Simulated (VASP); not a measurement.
# MnO2 (R-3m) in VASP: notebook

The runs below take MnO2 through single point, with PBE, PBEsol+D3(BJ), PBEsol+D4.

Program: VASP 6.6.1. These are calculated values, not measurements. Logs are shortened: lines on timing, memory, paths and dates and some standing lists are left out, and cuts for length are marked.

## Step 1: The cell of the first run

It takes space group R-3m (No. 166, trigonal). Conventional cell: a = 2.913 Å, b = 2.913 Å, c = 14.022 Å, α = 90.00°, β = 90.00°, γ = 120.00°. Within 2.6 Å of Mn (site symmetry -3m) lie 6 O at 1.94 Å. Within 2.6 Å of O (site symmetry 3m) lie 3 Mn at 1.94 Å and 3 O at 2.56 Å.

## Step 2: Single point, PBE, collinear spin, ferromagnetic start

File INCAR:

```
SYSTEM = MnO2
ALGO     = Normal         ! electronic algorithm
EDIFF    = 1E-6           ! SCF threshold, eV
ENCUT    = 700            ! plane-wave cutoff, eV
GGA      = PE             ! functional
GGA_COMPAT= .FALSE.      
ISIF     = 2              ! what is computed and relaxed
ISMEAR   = -1             ! smearing method
ISPIN    = 2              ! spin polarisation
LASPH    = .TRUE.         ! aspherical terms in the spheres
LCHARG   = .FALSE.        ! write CHGCAR
LMAXMIX  = 4              ! l up to which the mixer works
LORBIT   = 11             ! projections on sites
LREAL    = .FALSE.        ! projectors in reciprocal space
LWAVE    = .FALSE.        ! write WAVECAR
MAGMOM   = 4 0 0          ! initial moments
NBANDS   = 24             ! bands
NELM     = 200            ! most SCF steps
PREC     = Accurate       ! precision mode
SIGMA    = 0.05           ! smearing width, eV
```

File KPOINTS:

```
k-points
0
G
  11 11 11
  0 0 0
```

File POSCAR:

```
MnO2
1.0
    1.4564504782      0.8408820756      4.6738353618
   -1.4564504782      0.8408820756      4.6738353618
    0.0000000000     -1.6817641514      4.6738353618
Mn O
1 2
Direct
    0.0000000000      0.0000000000      0.0000000000
    0.7356355100      0.7356355100      0.7356355100
    0.2643644900      0.2643644900      0.2643644900
```

Potentials or basis: VASP PAW PBE potentials, release 64 (Mn_sv, O).

On the command line:

```console
$ cat potpaw_PBE.64/Mn_sv/POTCAR potpaw_PBE.64/O/POTCAR > POTCAR
$ mpirun -np 1 vasp_std > vasp.out
```

OUTCAR:

```text
SYSTEM = MnO2
   EDIFF = 1E-6
   ENCUT = 700
   GGA = PE
   ISIF = 2
   ISMEAR = -1
   ISPIN = 2
   LASPH = .TRUE.
   LORBIT = 11
   LREAL = .FALSE.
   NELM = 200
   PREC = Accurate

 ion  position               nearest neighbor table
   1  0.000  0.000  0.000-   2 1.94   2 1.94   3 1.94   3 1.94   2 1.94   3 1.94
   2  0.736  0.736  0.736-   1 1.94   1 1.94   1 1.94
   3  0.264  0.264  0.264-   1 1.94   1 1.94   1 1.94

  LATTYP: Found a trigonal (rhomboedric) cell.
 ALAT       =     4.9671991756
 COS(alpha) =     0.8280515398

  Lattice vectors:

 A1 = (   1.4564504782,   0.8408820756,   4.6738353618)
 A2 = (  -1.4564504782,   0.8408820756,   4.6738353618)
 A3 = (   0.0000000000,  -1.6817641514,   4.6738353618)

Analysis of symmetry for initial positions (statically):
=====================================================================
 Subroutine PRICEL returns:
 Original cell was already a primitive cell.

 Routine SETGRP: Setting up the symmetry group for a
 trigonal (rhombohedral) supercell.

 Subroutine GETGRP returns: Found 12 space group operations
 (whereof 12 operations were pure point group operations)
 out of a pool of 12 trial point group operations.

The static configuration has the point symmetry D_3d.

Analysis of symmetry for dynamics (positions and initial velocities):
=====================================================================
 Subroutine PRICEL returns:
 Original cell was already a primitive cell.

 Routine SETGRP: Setting up the symmetry group for a
 trigonal (rhombohedral) supercell.

 Subroutine GETGRP returns: Found 12 space group operations
 (whereof 12 operations were pure point group operations)
 out of a pool of 12 trial point group operations.

The dynamic configuration has the point symmetry D_3d.

Analysis of structural, dynamic, and magnetic symmetry:
=====================================================================
 Subroutine PRICEL returns:
 Original cell was already a primitive cell.

 Routine SETGRP: Setting up the symmetry group for a
 trigonal (rhombohedral) supercell.

 Subroutine GETGRP returns: Found 12 space group operations
 (whereof 12 operations were pure point group operations)
 out of a pool of 12 trial point group operations.

The overall configuration has the point symmetry D_3d.

 Subroutine INISYM returns: Found 12 space group operations
 (whereof 12 operations are pure point group operations),
 and found     1 'primitive' translations

----------------------------------------------------------------------------------------

                                     Primitive cell

  volume of cell :      34.3444

  direct lattice vectors                    reciprocal lattice vectors
     1.456450478  0.840882076  4.673835362     0.343300378  0.198204566  0.071319015
    -1.456450478  0.840882076  4.673835362    -0.343300378  0.198204566  0.071319015
     0.000000000 -1.681764151  4.673835362     0.000000000 -0.396409132  0.071319015

  length of vectors
     4.967199176  4.967199176  4.967199176     0.402773635  0.402773635  0.402773635

  position of ions in fractional coordinates (direct lattice)
     0.000000000  0.000000000  0.000000000
     0.735635510  0.735635510  0.735635510
     0.264364490  0.264364490  0.264364490

  ion indices of the primitive-cell ions
   primitive index   ion index
                 1           1
                 2           2
                 3           3

----------------------------------------------------------------------------------------

 KPOINTS: k-points

Automatic generation of k-mesh.
 Grid dimensions read from file:
 generate k-points for:   11   11   11

 Generating k-lattice:

  Cartesian coordinates                     Fractional coordinates (reciprocal lattice)
     0.031209125  0.018018597  0.006483547     0.090909091 -0.000000000  0.000000000
    -0.031209125  0.018018597  0.006483547    -0.000000000  0.090909091  0.000000000
     0.000000000 -0.036037194  0.006483547     0.000000000  0.000000000  0.090909091

  Length of vectors
     0.036615785  0.036615785  0.036615785

  Shift w.r.t. Gamma in fractional coordinates (k-lattice)
     0.000000000  0.000000000  0.000000000

 Subroutine IBZKPT returns following result:
 ===========================================

 Found    146 irreducible k-points:

 Following reciprocal coordinates:
            Coordinates               Weight
  0.000000  0.000000  0.000000      1.000000
  0.090909  0.000000  0.000000      6.000000
  0.181818  0.000000  0.000000      6.000000
  0.272727  0.000000  0.000000      6.000000
  0.363636  0.000000  0.000000      6.000000
  0.454545  0.000000 -0.000000      6.000000
[... 16 lines left out ...]
 -0.272727  0.181818 -0.000000     12.000000
 -0.181818  0.181818  0.000000      6.000000
 [... further k-points ...]
   k-points           NKPTS =    146   k-points in BZ     NKDIM =    146   number of bands    NBANDS=     24
   number of dos      NEDOS =    301   number of ions     NIONS =      3
   total plane-waves  NPLWV = 110592
   dimension x,y,z NGX =    48 NGY =   48 NGZ =   48
   dimension x,y,z NGXF=    96 NGYF=   96 NGZF=   96
   ions per type =               1   2
   NGX,Y,Z   is equivalent  to a cutoff of  16.06, 16.06, 16.06 a.u.
   NGXF,Y,Z  is equivalent  to a cutoff of  32.13, 32.13, 32.13 a.u.
 SYSTEM =  MnO2
   PREC   = accura    normal or accurate (medium, high low for compatibility)
   ISTART =      0    job   : 0-new  1-cont  2-samecut
   ICHARG =      2    charge: 1-file 2-atom 10-const
   ISPIN  =      2    spin polarized calculation?
   LNONCOLLINEAR =      F non collinear calculations
   LSORBIT =      F    spin-orbit coupling
   LASPH  =      T    aspherical Exc in radial PAW
   ENCUT  =  700.0 eV  51.45 Ry    7.17 a.u.  10.72 10.72 10.72*2*pi/ulx,y,z
   NELM   =    200;   NELMIN=  2; NELMDL= -5     # of ELM steps
   EDIFF  = 0.1E-05   stopping-criterion for ELM
   LREAL  =      F    real-space projection
   EDIFFG = 0.1E-04   stopping-criterion for IOM
   NSW    =      0    number of steps for IOM
   IBRION =     -1    ionic relax: 0-MD 1-quasi-New 2-CG
   NFREE  =      0    steps in history (QN), initial steepest desc. (CG)
   ISIF   =      2    stress and relaxation
   ISYM   =      2    0-nonsym 1-usesym 2-fastsym
   POTIM  = 0.5000    time-step for ionic-motion
   TEBEG  =    0.0;   TEEND  =   0.0 temperature during run
   PSTRESS=    0.0 pullay stress
   NELECT =      27.0000    total number of electrons
   NUPDOWN=      -1.0000    fix difference up-down
   EMIN   =  10.00;   EMAX   =-10.00  energy-range for DOS
   EFERMI =   0.00;   METHOD = LEGACY
   ISMEAR =    -1;   SIGMA  =   0.05  broadening in eV -4-tet -1-fermi 0-gaus
   EFERMI_NEDOS =   21; number of points for ismear=-14 and -15
   IALGO  =     38    algorithm
   IMIX   =      4    mixing-type and parameters
     AMIX     =   0.40;   BMIX     =  1.00
     AMIX_MAG =   1.60;   BMIX_MAG =  1.00
  volume/ion in A,a.u.               =      11.45        77.26
  Fermi-wavevector in a.u.,A,eV,Ry     =   1.510930  2.855243 31.060857  2.282909
  Thomas-Fermi vector in A             =   2.621054
   LORBIT       =     11    0 simple, 1 ext, 2 COOP (PROOUT), +10 PAW based schemes
   GGA     = PE    functional components
   LHFCALC =     F    Hartree Fock is set to
   AEXX    =    0.0000 exact exchange contribution
   IVDW    =     0    specifies the selected vdW correction
   LEPSILON=     F    determine dielectric tensor
   LRPA    =     F    only Hartree local field effects (RPA)
 spin polarized calculation
  energy-cutoff  :      700.00
  volume of cell :       34.34
 maximum number of plane-waves:      1461
 NGX is ok and might be reduce to    48

 number of electron      27.0000003 magnetization       3.0004005

 Free energy of the ion-electron system (eV)
  ---------------------------------------------------
  ext. energy  EPLUGINS =         0.00000000
  ---------------------------------------------------
  free energy    TOTEN  =       -24.01302989 eV

  energy without entropy =      -24.01302893  energy(sigma->0) =      -24.01302941

 E-fermi :   4.2011     XC(G=0): -10.5606

 val. band max:        3.6500807398   @ k =  -0.4545   0.4545   0.3636
 cond. band min:       4.7142376939   @ k =   0.0000   0.0000   0.0000
 fundamental gap:      1.0641569541
 Fermi energy:         4.2011419639

 spin component 1

 k-point     1 :       0.0000    0.0000    0.0000
  band No.  band energies     occupation
      1     -77.8461      1.00000
      2     -46.4890      1.00000
      3     -46.4791      1.00000
      4     -46.4791      1.00000
      5     -15.4189      1.00000
      6     -13.3219      1.00000
[... 16 lines left out ...]
     23      25.2116      0.00000
     24      26.0842      0.00000
[... 598 lines left out ...]
      2     -46.5606      1.00000
      3     -46.5082      1.00000
      4     -46.4744      1.00000
      5     -14.4853      1.00000
      6     -13.5707      1.00000
[... 16 lines left out ...]
     23      22.9005      0.00000
     24      23.7952      0.00000

 [... further k-points ...]

 spin component 2

 k-point     1 :       0.0000    0.0000    0.0000
  band No.  band energies     occupation
      1     -74.5897      1.00000
      2     -43.3542      1.00000
      3     -43.3542      1.00000
      4     -43.1790      1.00000
      5     -15.3090      1.00000
      6     -13.2643      1.00000
[... 16 lines left out ...]
     23      25.6482      0.00000
     24      26.8346      0.00000
[... 598 lines left out ...]
      2     -43.4514      1.00000
      3     -43.3883      1.00000
      4     -43.1603      1.00000
      5     -14.3940      1.00000
      6     -13.4973      1.00000
[... 16 lines left out ...]
     23      23.3390      0.00000
     24      24.3722      0.00000

 [... further k-points ...]

------------------------ aborting loop because EDIFF is reached ----------------------------------------

  FORCE on cell =-STRESS in cart. coord.  units (eV):
  Direction    XX          YY          ZZ          XY          YZ          ZX
  --------------------------------------------------------------------------------------
  -------------------------------------------------------------------------------------
  Total       -1.5694317     -1.5694317     -0.8172971      0.0000000      0.0000000      0.0000000
  in kB      -73.2145729    -73.2145729    -38.1272117      0.0000000      0.0000000      0.0000000
  external PRESSURE =     -61.5187858 kB  Pullay stress =       0.0000000 kB

 VOLUME and BASIS-vectors are now :
 -----------------------------------------------------------------------------
  energy-cutoff  :      700.00
  volume of cell :       34.34
      direct lattice vectors                 reciprocal lattice vectors
     1.456450478  0.840882076  4.673835362     0.343300378  0.198204566  0.071319015
    -1.456450478  0.840882076  4.673835362    -0.343300378  0.198204566  0.071319015
     0.000000000 -1.681764151  4.673835362     0.000000000 -0.396409132  0.071319015

 POSITION                                       TOTAL-FORCE (eV/Angst)
 -----------------------------------------------------------------------------------
      0.00000      0.00000      0.00000         0.000000     -0.000000      0.000000
      0.00000     -0.00000     10.31472         0.000000      0.000000     -0.571124
      0.00000     -0.00000      3.70679         0.000000     -0.000000      0.571124
 -----------------------------------------------------------------------------------
    total drift:                                0.000000      0.000000      0.000000

  FREE ENERGIE OF THE ION-ELECTRON SYSTEM (eV)
  ---------------------------------------------------
  free  energy   TOTEN  =       -24.0130298917 eV

  energy  without entropy=      -24.0130289349  energy(sigma->0) =      -24.01302941

 total charge

# of ion       s       p       d       tot
------------------------------------------
    1        2.193   6.096   4.427  12.717
    2        1.577   3.390   0.000   4.968
    3        1.577   3.390   0.000   4.968
--------------------------------------------------
tot          5.348  12.877   4.427  22.653

 magnetization (x)

# of ion       s       p       d       tot
------------------------------------------
    1        0.024   0.017   2.734   2.775
    2        0.004   0.014   0.000   0.017
    3        0.004   0.014   0.000   0.017
--------------------------------------------------
tot          0.031   0.045   2.734   2.810
```

Wall time 18 min (1 thread of Intel Xeon Platinum 8124M at 3.00GHz (Skylake/Cascade Lake), shared host); peak memory 0.58 GiB.

What came out:

| Item | Value |
| --- | --- |
| Free energy | -24.0130 eV |
| Pressure | -6.2 GPa |
| Largest force | 0.571 eV/Å |
| Band gap on the k mesh | 1.06 eV (least direct gap 1.15 eV) |
| Net moment | 3.00 μB per cell |
| Site moments | Mn +2.77; O +0.02 μB |
| Valence electrons inside the program's atomic spheres | Mn 12.72; O 4.97 |

Forces in eV/Å, atoms in the order of the input:
```
Mn   0.000  0.000  0.000
O    0.000  0.000 -0.571
O    0.000  0.000  0.571
```

Caveat: the cell stands under tension; a cell with one magnetic atom can't hold antiferromagnetic order, which such compounds often take.

## Step 3: Single point, PBEsol+D3(BJ), collinear spin, ferromagnetic start

This run uses another cell than the first one, of 10.37 Å³/atom.

File INCAR:

```
PREC = Accurate
ENCUT = 520
EDIFF = 1E-6
ISMEAR = -1
SIGMA = 0.05
LREAL = False
LASPH = True
NELM = 150
ALGO = Normal
ISIF = 2
LWAVE = False
LCHARG = False
ISPIN = 2
MAGMOM = 4 0 0
LORBIT = 11
LMAXMIX = 4
GGA = PS
IVDW = 12
NBANDS = 24
```

File KPOINTS:

```
Automatic mesh
0
Gamma
  11 11 11
```

File POSCAR:

```
MnO2
1.0
    1.4177567663      0.8185422506      4.4678266236
   -1.4177567663      0.8185422506      4.4678266236
    0.0000000000     -1.6370845013      4.4678266236
Mn O
1 2
Direct
    0.0000000000      0.0000000000      0.0000000000
    0.7374317266      0.7374317266      0.7374317266
    0.2625682734      0.2625682734      0.2625682734
```

Potentials or basis: VASP PAW PBE potentials, release 64 (Mn_pv, O).

On the command line:

```console
$ cat potpaw_PBE.64/Mn_pv/POTCAR potpaw_PBE.64/O/POTCAR > POTCAR
$ mpirun -np 1 vasp_std > vasp.out
```

It took 12 min on 1 thread of Intel Xeon 8259CL, shared host; peak memory 0.36 GiB.

Results (log left out):

* Free energy: -25.3861 eV
* Pressure: 1.0 GPa
* Largest force: 0.086 eV/Å
* Band gap on the k mesh: 0.66 eV (least direct gap 0.73 eV)
* Net moment: 3.00 μB per cell
* Site moments: Mn +2.82; O +0.05 μB
* Valence electrons inside the program's atomic spheres: Mn 11.82; O 4.99
* Dispersion energy per atom: -0.114 eV

Forces on the atoms (eV/Å):
```
Mn   0.000  0.000  0.000
O    0.000  0.000  0.086
O    0.000  0.000 -0.086
```

Stress tensor (GPa, compression positive):
```
1.22 0.00 0.00
0.00 1.22 0.00
0.00 0.00 0.52
```

Levels at points of the mesh, in eV from the valence-band top:
Spin up:
```csv
k point,band 10,band 11,band 12,band 13,band 14,band 15,band 16,band 17,band 18,band 19
"(0.00, 0.00, 0.00)",-2.44,-1.50,-1.50,-1.18,-0.34,2.88,2.88,7.21,10.23,15.35
```
Spin down:
| k point | band 7 | band 8 | band 9 | band 10 | band 11 | band 12 | band 13 | band 14 | band 15 | band 16 |
| --- | --- | --- | --- | --- | --- | --- | --- | --- | --- | --- |
| (0.00, 0.00, 0.00) | -5.23 | -5.23 | -1.40 | -1.40 | -0.98 | 0.66 | 0.66 | 2.39 | 4.23 | 4.23 |

Caveat: the PAW data sets were made with another functional, which shifts forces and pressure a little; a cell with one magnetic atom can't hold antiferromagnetic order, which such compounds often take. A k mesh can miss the band edges.

(Continued in part 2 of 2.)
